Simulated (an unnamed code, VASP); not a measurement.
**Two plane-wave programs on TiSn2**

```
CELL_PARAMETERS angstrom
5.11993 0.00000 0.00000
-2.55997 4.43399 0.00000
0.00000 0.00000 2.95537
ATOMIC_POSITIONS crystal
Ti 0.00000 0.00000 0.00000
Sn 0.33333 0.66667 0.50000
Sn 0.66667 0.33333 0.50000
```

Alike in both runs: functional PBE; k mesh 6 × 6 × 4; occupations gaussian, width 0.1 eV; no spin polarisation.

The unnamed code relaxed the structure, and its values are those at the end. VASP's run is a single point on that final structure, the one shown.

```csv
,VASP,unnamed code
version,VASP 6.6.1,unnamed code
potentials or method,"VASP PAW PBE potentials, release 64 (Ti_sv, Sn_d)","scalar-relativistic, plane waves, PAW"
plane-wave cutoff (eV),520,420
valence electrons in the cell,40,40
```

|  | VASP | unnamed code | unnamed code less VASP |
| --- | --- | --- | --- |
| gap on the k mesh at the Fermi level (eV) | none | none | - |
| pressure (GPa) | 0.1 | 0.2 | +0.03 |

A gap of «none» marks a metal or a gap that the smearing closes.

The k mesh is coarse, so the values compare programs but aren't converged.

How long it took:

|  | unnamed code | VASP |
| --- | --- | --- |
| wall time | 30 s | not given |
| run on | 1 thread | 1 core |
| processor | Arm Neoverse V2 | Intel Xeon 6975P-C (Granite Rapids) |
| launch command | `dft run input.yaml --threads 1 --pin off --max-ram 2560MiB --backend cpu --events-out ev --progress --plain --runs-dir out` | `mpirun -np 1 vasp_std > vasp.out` |

Each time is that of a single run on a shared host, so it is rough. The unnamed code's time covers its whole relaxation, of 15 steps. The unnamed code was a development build. These times show the scale of the cost.
